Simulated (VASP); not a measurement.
# SiRu (Pm-3m) in VASP: notebook

SiRu is run at these levels: PBE, LDA; tasks: single point.

Everything below comes from runs of VASP 6.6.1. Logs are shortened: lines on timing, memory, paths and dates and some standing lists are left out, and cuts for length are marked.

### 1 The cell of the first run

Symmetry: Pm-3m, No. 221, cubic system. Conventional cell: a = 2.916 Å, b = 2.916 Å, c = 2.916 Å, α = 90.00°, β = 90.00°, γ = 90.00°. Si (site symmetry m-3m) has 8 Ru at 2.53 Å and 6 Si at 2.92 Å within 3.3 Å. Ru (site symmetry m-3m) has 8 Si at 2.53 Å and 6 Ru at 2.92 Å within 3.3 Å.

### 2 Single point, PBE

INCAR

```
SYSTEM = SiRu
  ALGO = Normal
  EDIFF = 1E-6
  ENCUT = 500
  GGA = PE
  GGA_COMPAT = .False.
  ISIF = 2
  ISMEAR = 0
  LASPH = .True.
  LCHARG = .False.
  LREAL = .False.
  LWAVE = .False.
  NBANDS = 16
  NELM = 120
  PREC = Accurate
  SIGMA = 0.05
```

KPOINTS

```
k-points
0
Gamma
  12 12 12
  0 0 0
```

POSCAR

```
SiRu
1.0
    2.9161240700      0.0000000000      0.0000000000
    0.0000000000      2.9161240700      0.0000000000
    0.0000000000      0.0000000000      2.9161240700
Si Ru
1 1
Direct
    0.5000000000      0.5000000000      0.5000000000
    0.0000000000      0.0000000000      0.0000000000
```

Potentials or basis: VASP PAW PBE potentials, release 64 (Si, Ru_pv).

On the command line:

```bash
$ cat potpaw_PBE.64/Si/POTCAR potpaw_PBE.64/Ru_pv/POTCAR > POTCAR
$ mpirun -np 1 vasp_std > vasp.out
```

OUTCAR:

```text
SYSTEM = SiRu
   EDIFF = 1E-6
   ENCUT = 500
   GGA = PE
   ISIF = 2
   ISMEAR = 0
   LASPH = .True.
   LREAL = .False.
   NELM = 120
   PREC = Accurate

 ion  position               nearest neighbor table
   1  0.500  0.500  0.500-   2 2.53   2 2.53   2 2.53   2 2.53   2 2.53   2 2.53   2 2.53   2 2.53

   2  0.000  0.000  0.000-   1 2.53   1 2.53   1 2.53   1 2.53   1 2.53   1 2.53   1 2.53   1 2.53

  LATTYP: Found a simple cubic cell.
 ALAT       =     2.9161240700

  Lattice vectors:

 A1 = (   2.9161240700,   0.0000000000,   0.0000000000)
 A2 = (   0.0000000000,   2.9161240700,   0.0000000000)
 A3 = (   0.0000000000,   0.0000000000,   2.9161240700)

Analysis of symmetry for initial positions (statically):
=====================================================================
 Subroutine PRICEL returns:
 Original cell was already a primitive cell.

 Routine SETGRP: Setting up the symmetry group for a
 simple cubic supercell.

 Subroutine GETGRP returns: Found 48 space group operations
 (whereof 48 operations were pure point group operations)
 out of a pool of 48 trial point group operations.

The static configuration has the point symmetry O_h .

Analysis of symmetry for dynamics (positions and initial velocities):
=====================================================================
 Subroutine PRICEL returns:
 Original cell was already a primitive cell.

 Routine SETGRP: Setting up the symmetry group for a
 simple cubic supercell.

 Subroutine GETGRP returns: Found 48 space group operations
 (whereof 48 operations were pure point group operations)
 out of a pool of 48 trial point group operations.

The dynamic configuration has the point symmetry O_h .

 Subroutine INISYM returns: Found 48 space group operations
 (whereof 48 operations are pure point group operations),
 and found     1 'primitive' translations

----------------------------------------------------------------------------------------

                                     Primitive cell

  volume of cell :      24.7981

  direct lattice vectors                    reciprocal lattice vectors
     2.916124070  0.000000000  0.000000000     0.342920938  0.000000000  0.000000000
     0.000000000  2.916124070  0.000000000     0.000000000  0.342920938  0.000000000
     0.000000000  0.000000000  2.916124070     0.000000000  0.000000000  0.342920938

  length of vectors
     2.916124070  2.916124070  2.916124070     0.342920938  0.342920938  0.342920938

  position of ions in fractional coordinates (direct lattice)
     0.500000000  0.500000000  0.500000000
     0.000000000  0.000000000  0.000000000

  ion indices of the primitive-cell ions
   primitive index   ion index
                 1           1
                 2           2

----------------------------------------------------------------------------------------

 KPOINTS: k-points

Automatic generation of k-mesh.
 Grid dimensions read from file:
 generate k-points for:   12   12   12

 Generating k-lattice:

  Cartesian coordinates                     Fractional coordinates (reciprocal lattice)
     0.028576745  0.000000000  0.000000000     0.083333333  0.000000000  0.000000000
     0.000000000  0.028576745  0.000000000     0.000000000  0.083333333  0.000000000
     0.000000000  0.000000000  0.028576745     0.000000000  0.000000000  0.083333333

  Length of vectors
     0.028576745  0.028576745  0.028576745

  Shift w.r.t. Gamma in fractional coordinates (k-lattice)
     0.000000000  0.000000000  0.000000000

 Subroutine IBZKPT returns following result:
 ===========================================

 Found     84 irreducible k-points:

 Following reciprocal coordinates:
            Coordinates               Weight
  0.000000  0.000000  0.000000      1.000000
  0.083333  0.000000  0.000000      6.000000
  0.166667  0.000000  0.000000      6.000000
  0.250000  0.000000  0.000000      6.000000
  0.333333  0.000000  0.000000      6.000000
  0.416667  0.000000  0.000000      6.000000
[... 16 lines left out ...]
  0.333333  0.333333  0.000000     12.000000
  0.416667  0.333333  0.000000     24.000000
 [... further k-points ...]
   k-points           NKPTS =     84   k-points in BZ     NKDIM =     84   number of bands    NBANDS=     16
   number of dos      NEDOS =    301   number of ions     NIONS =      2
   total plane-waves  NPLWV =  13824
   dimension x,y,z NGX =    24 NGY =   24 NGZ =   24
   dimension x,y,z NGXF=    48 NGYF=   48 NGZF=   48
   ions per type =               1   1
   NGX,Y,Z   is equivalent  to a cutoff of  13.68, 13.68, 13.68 a.u.
   NGXF,Y,Z  is equivalent  to a cutoff of  27.36, 27.36, 27.36 a.u.
 SYSTEM =  SiRu
   PREC   = accura    normal or accurate (medium, high low for compatibility)
   ISTART =      0    job   : 0-new  1-cont  2-samecut
   ICHARG =      2    charge: 1-file 2-atom 10-const
   ISPIN  =      1    spin polarized calculation?
   LNONCOLLINEAR =      F non collinear calculations
   LSORBIT =      F    spin-orbit coupling
   LASPH  =      T    aspherical Exc in radial PAW
   ENCUT  =  500.0 eV  36.75 Ry    6.06 a.u.   5.32  5.32  5.32*2*pi/ulx,y,z
   NELM   =    120;   NELMIN=  2; NELMDL= -5     # of ELM steps
   EDIFF  = 0.1E-05   stopping-criterion for ELM
   LREAL  =      F    real-space projection
   EDIFFG = 0.1E-04   stopping-criterion for IOM
   NSW    =      0    number of steps for IOM
   IBRION =     -1    ionic relax: 0-MD 1-quasi-New 2-CG
   NFREE  =      0    steps in history (QN), initial steepest desc. (CG)
   ISIF   =      2    stress and relaxation
   ISYM   =      2    0-nonsym 1-usesym 2-fastsym
   POTIM  = 0.5000    time-step for ionic-motion
   TEBEG  =    0.0;   TEEND  =   0.0 temperature during run
   PSTRESS=    0.0 pullay stress
   NELECT =      18.0000    total number of electrons
   NUPDOWN=      -1.0000    fix difference up-down
   EMIN   =  10.00;   EMAX   =-10.00  energy-range for DOS
   EFERMI =   0.00;   METHOD = LEGACY
   ISMEAR =     0;   SIGMA  =   0.05  broadening in eV -4-tet -1-fermi 0-gaus
   EFERMI_NEDOS =   21; number of points for ismear=-14 and -15
   IALGO  =     38    algorithm
   IMIX   =      4    mixing-type and parameters
     AMIX     =   0.40;   BMIX     =  1.00
     AMIX_MAG =   1.60;   BMIX_MAG =  1.00
  volume/ion in A,a.u.               =      12.40        83.67
  Fermi-wavevector in a.u.,A,eV,Ry     =   1.471272  2.780301 29.451737  2.164642
  Thomas-Fermi vector in A             =   2.586428
   LORBIT       =      0    0 simple, 1 ext, 2 COOP (PROOUT), +10 PAW based schemes
   GGA     = PE    functional components
   LHFCALC =     F    Hartree Fock is set to
   AEXX    =    0.0000 exact exchange contribution
   IVDW    =     0    specifies the selected vdW correction
   LEPSILON=     F    determine dielectric tensor
   LRPA    =     F    only Hartree local field effects (RPA)
 non-spin polarized calculation
 Gauss-broadening in eV      SIGMA  =   0.05
  energy-cutoff  :      500.00
  volume of cell :       24.80
 maximum number of plane-waves:       647
 NGX is ok and might be reduce to    24
   NGX = 11   NGY = 11   NGZ = 11

 number of electron      18.0000002 magnetization

 Free energy of the ion-electron system (eV)
  ---------------------------------------------------
  ext. energy  EPLUGINS =         0.00000000
  ---------------------------------------------------
  free energy    TOTEN  =       -15.89581888 eV

  energy without entropy =      -15.89516990  energy(sigma->0) =      -15.89549439

 E-fermi :  13.4730     XC(G=0): -13.2476

 val. band max:       13.4408103637   @ k =   0.5000   0.5000   0.4167
 cond. band min:      13.4745180524   @ k =   0.5000   0.4167   0.2500
 fundamental gap:      0.0337076887
 Fermi energy:        13.4729697220

 k-point     1 :       0.0000    0.0000    0.0000
  band No.  band energies     occupation
      1     -29.4115      2.00000
      2     -29.4115      2.00000
      3     -29.4115      2.00000
      4       0.2314      2.00000
      5       8.3128      2.00000
      6       8.3129      2.00000
[... 8 lines left out ...]
     15      24.4512      0.00000
     16      25.0182      0.00000

 k-point     2 :       0.0833    0.0000    0.0000
  band No.  band energies     occupation
      1     -29.4307      2.00000
      2     -29.4098      2.00000
      3     -29.4098      2.00000
      4       0.3675      2.00000
      5       8.3235      2.00000
      6       8.3690      2.00000
[... 8 lines left out ...]
     15      24.4547      0.00000
     16      25.4867      0.00000

 k-point     3 :       0.1667    0.0000    0.0000
  band No.  band energies     occupation
      1     -29.4828      2.00000
      2     -29.4052      2.00000
      3     -29.4052      2.00000
      4       0.7681      2.00000
      5       8.2588      2.00000
      6       8.5282      2.00000
[... 8 lines left out ...]
     15      24.4578      0.00000
     16      27.0448      0.00000

 k-point     4 :       0.2500    0.0000    0.0000
  band No.  band energies     occupation
      1     -29.5536      2.00000
      2     -29.3989      2.00000
      3     -29.3989      2.00000
      4       1.4111      2.00000
      5       7.8725      2.00000
      6       8.7616      2.00000
[... 8 lines left out ...]
     15      24.4592      0.00000
     16      27.6092      0.00000

 k-point     5 :       0.3333    0.0000    0.0000
  band No.  band energies     occupation
      1     -29.6235      2.00000
      2     -29.3925      2.00000
      3     -29.3925      2.00000
      4       2.2613      2.00000
      5       7.0314      2.00000
      6       9.0175      2.00000
[... 8 lines left out ...]
     15      24.4592      0.00000
     16      25.8454      0.00000

 k-point     6 :       0.4167    0.0000    0.0000
  band No.  band energies     occupation
      1     -29.6743      2.00000
      2     -29.3879      2.00000
      3     -29.3879      2.00000
      4       3.2542      2.00000
      5       5.9264      2.00000
      6       9.2225      2.00000
[... 8 lines left out ...]
     15      24.1883      0.00000
     16      24.1883      0.00000

 k-point     7 :       0.5000    0.0000    0.0000
  band No.  band energies     occupation
      1     -29.6928      2.00000
      2     -29.3862      2.00000
      3     -29.3862      2.00000
      4       3.9992      2.00000
      5       5.1235      2.00000
      6       9.3019      2.00000
[... 8 lines left out ...]
     15      22.8698      0.00000
     16      24.0139      0.00000

 k-point     8 :       0.0833    0.0833    0.0000
  band No.  band energies     occupation
      1     -29.4299      2.00000
      2     -29.4279      2.00000
      3     -29.4081      2.00000
      4       0.5016      2.00000
      5       8.3685      2.00000
      6       8.3961      2.00000
[... 8 lines left out ...]
     15      24.4555      0.00000
     16      25.8624      0.00000

 k-point     9 :       0.1667    0.0833    0.0000
  band No.  band energies     occupation
      1     -29.4810      2.00000
      2     -29.4241      2.00000
      3     -29.4035      2.00000
      4       0.8960      2.00000
      5       8.3251      2.00000
      6       8.5450      2.00000
[... 8 lines left out ...]
     15      24.4577      0.00000
     16      27.2089      0.00000
[... 172 lines left out ...]
 k-point    19 :       0.2500    0.2500    0.0000
  band No.  band energies     occupation
      1     -29.5414      2.00000
      2     -29.5335      2.00000
      3     -29.3864      2.00000
      4       2.3903      2.00000
      5       7.9839      2.00000
      6       8.7492      2.00000
[... 8 lines left out ...]
     15      24.7044      0.00000
     16      26.4496      0.00000

 k-point    20 :       0.3333    0.2500    0.0000
  band No.  band energies     occupation
      1     -29.6059      2.00000
      2     -29.5292      2.00000
      3     -29.3801      2.00000
      4       3.0391      2.00000
      5       7.4057      2.00000
      6       8.9766      2.00000
[... 8 lines left out ...]
     15      24.4581      0.00000
     16      26.0023      0.00000

 k-point    21 :       0.4167    0.2500    0.0000
  band No.  band energies     occupation
      1     -29.6554      2.00000
      2     -29.5234      2.00000
      3     -29.3755      2.00000
      4       3.6858      2.00000
      5       6.7336      2.00000
      6       9.2800      2.00000
[... 8 lines left out ...]
     15      24.4579      0.00000
     16      25.8113      0.00000

 k-point    22 :       0.5000    0.2500    0.0000
  band No.  band energies     occupation
      1     -29.6734      2.00000
      2     -29.5213      2.00000
      3     -29.3738      2.00000
      4       4.0106      2.00000
      5       6.3949      2.00000
      6       9.4853      2.00000
[... 8 lines left out ...]
     15      24.4580      0.00000
     16      25.7762      0.00000

 k-point    23 :       0.3333    0.3333    0.0000
  band No.  band energies     occupation
      1     -29.5997      2.00000
      2     -29.5939      2.00000
      3     -29.3738      2.00000
      4       3.4843      2.00000
      5       7.4160      2.00000
      6       8.9741      2.00000
[... 8 lines left out ...]
     15      24.4580      0.00000
     16      26.6023      0.00000

 k-point    24 :       0.4167    0.3333    0.0000
  band No.  band energies     occupation
      1     -29.6459      2.00000
      2     -29.5902      2.00000
      3     -29.3693      2.00000
      4       3.8491      2.00000
      5       7.3059      2.00000
      6       9.1517      2.00000
[... 8 lines left out ...]
     15      24.4580      0.00000
     16      27.2450      0.00000

 [... further k-points ...]

------------------------ aborting loop because EDIFF is reached ----------------------------------------

  FORCE on cell =-STRESS in cart. coord.  units (eV):
  Direction    XX          YY          ZZ          XY          YZ          ZX
  --------------------------------------------------------------------------------------
  -------------------------------------------------------------------------------------
  Total        0.8479618      0.8479618      0.8479618      0.0000000      0.0000000      0.0000000
  in kB       54.7859114     54.7859114     54.7859114      0.0000000      0.0000000      0.0000000
  external PRESSURE =      54.7859114 kB  Pullay stress =       0.0000000 kB

 VOLUME and BASIS-vectors are now :
 -----------------------------------------------------------------------------
  energy-cutoff  :      500.00
  volume of cell :       24.80
      direct lattice vectors                 reciprocal lattice vectors
     2.916124070  0.000000000  0.000000000     0.342920938  0.000000000  0.000000000
     0.000000000  2.916124070  0.000000000     0.000000000  0.342920938  0.000000000
     0.000000000  0.000000000  2.916124070     0.000000000  0.000000000  0.342920938

 POSITION                                       TOTAL-FORCE (eV/Angst)
 -----------------------------------------------------------------------------------
      1.45806      1.45806      1.45806         0.000000      0.000000      0.000000
      0.00000      0.00000      0.00000         0.000000      0.000000      0.000000
 -----------------------------------------------------------------------------------
    total drift:                               -0.000000      0.000000      0.000000

  FREE ENERGIE OF THE ION-ELECTRON SYSTEM (eV)
  ---------------------------------------------------
  free  energy   TOTEN  =       -15.8958188800 eV

  energy  without entropy=      -15.8951699022  energy(sigma->0) =      -15.89549439
```

It took 11 s on 1 thread of AMD EPYC 9R45 (Zen 5), shared host; peak memory 0.13 GiB.

Results:

| Quantity | Value |
| --- | --- |
| Free energy | -15.8958 eV |
| Pressure | 5.5 GPa |
| Band gap on the k mesh | zero (bands 9 and 10 overlap by 0.86 eV) |

Caveat: the cell stands under pressure.

(Continued in part 2 of 2.)

The gap in the log of VASP goes by the Fermi energy; the results here count the filled bands.